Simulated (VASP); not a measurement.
A run of VASP 6.6.1:

Contents of INCAR:

```
SYSTEM = BiTe3
ALGO     = Normal         ! electronic algorithm
EDIFF    = 1E-6           ! SCF threshold, eV
ENCUT    = 500            ! plane-wave cutoff, eV
GGA      = PE             ! functional
GGA_COMPAT= .False.      
ISIF     = 2              ! what is computed and relaxed
ISMEAR   = 0              ! smearing method
LASPH    = .True.         ! aspherical terms in the spheres
LCHARG   = .False.        ! write CHGCAR
LREAL    = .False.        ! projectors in reciprocal space
LWAVE    = .False.        ! write WAVECAR
NBANDS   = 24             ! bands
NELM     = 120            ! most SCF steps
PREC     = Accurate       ! precision mode
SIGMA    = 0.2            ! smearing width, eV
```

KPOINTS

```
k-points
0
Gamma
  4 4 3
  0 0 0
```

POSCAR

```
BiTe3
1.0
    3.9103995146      0.0000000000      0.0000000000
    0.0000000000      3.9103995146      0.0000000000
    0.0000000000      0.0000000000      9.5382190352
Bi Te
1 3
Direct
    0.5000000000      0.5000000000      0.0000000000
    0.0000000000      0.0000000000      0.5000000000
    0.5000000000      0.5000000000      0.6837537333
    0.5000000000      0.5000000000      0.3162462667
```

Potentials or basis: VASP PAW PBE potentials, release 64 (Bi_d, Te).

Run with:

```sh
$ cat potpaw_PBE.64/Bi_d/POTCAR potpaw_PBE.64/Te/POTCAR > POTCAR
$ mpirun -np 1 vasp_std > vasp.out
```

Hardware: 1 thread of Intel Xeon 8481C (shared host).

Problem. Estimate the wall time of this run.

Solution. Run time: 36 s on 1 thread of Intel Xeon 8481C, with other jobs on the host, peak memory 0.25 GiB. Counts: scf iterations 13, k points 12.
